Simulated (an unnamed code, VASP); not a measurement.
## CuI: VASP beside the unnamed code

```xyz
4
Lattice="3.0548 -3.3577 0.0000 3.0548 3.3577 0.0000 0.0000 0.0000 4.3746" Properties=species:S:1:pos:R:3 pbc="T T T"
Cu    3.0548    0.5986    3.2809
Cu    3.0548   -0.5986    1.0936
I     3.0548   -1.9705    3.2809
I     3.0548    1.9705    1.0936
```

Alike in both runs: functional PBEsol; dispersion D3(BJ); k mesh 4 × 4 × 4; no spin polarisation.

The unnamed code relaxed the structure, and its values are those at the end. VASP's run is a single point on that final structure, the one shown.

```csv
,VASP,unnamed code
version,VASP 6.6.1,unnamed code
potentials or method,"VASP PAW PBE potentials, release 64 (Cu, I), cutoff 600 eV","plane waves, PAW"
occupations,"gaussian, width 0.01 eV",fixed
valence electrons in the cell,36,72
```

The unnamed code gave:

| Property | Result |
| --- | --- |
| pressure (GPa) | 0.0 |
| rms of the force components (eV/Å) | 0.000 |

Q: Estimate VASP's values.

A: Pressure (GPa): 0.1; rms of the force components (eV/Å): 0.009.

VASP's potentials were made for PBE, not for PBEsol. VASP's potentials hold 36 valence electrons a cell and the unnamed code's 72, so a difference there can come from the potentials and not from the codes.

Spin-orbit coupling is off throughout.
